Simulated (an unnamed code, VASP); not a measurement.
## MgO in VASP and in the unnamed code

```
CELL_PARAMETERS angstrom
2.98000 0.00000 0.00000
0.00000 2.98000 0.00000
0.00000 0.00000 12.10000
ATOMIC_POSITIONS crystal
Mg 0.00000 0.00000 0.41322
Mg 0.51007 0.50671 0.59050
O 0.50000 0.50000 0.41322
O 0.00000 0.00000 0.58719
```

Alike in both runs: task single point; functional PBE; k mesh 4 × 4 × 1; no spin polarisation.

```csv
,VASP,unnamed code
version,VASP 6.6.1,unnamed-code development build
potentials or method,"VASP PAW PBE potentials, release 64 (Mg, O), cutoff 520 eV","all-electron full-potential LAPW, scalar-relativistic"
occupations,"gaussian, width 0.01 eV",fixed
```

```csv
,VASP,unnamed code,unnamed code less VASP
gap on the k mesh at the Fermi level (eV),2.90,2.92,+0.017
rms of the force components (eV/Å),0.376,0.363,-0.0123
```

The unnamed code ran all-electron here, and VASP with PAW potentials.

The k mesh is coarse, so the values compare programs but aren't converged.
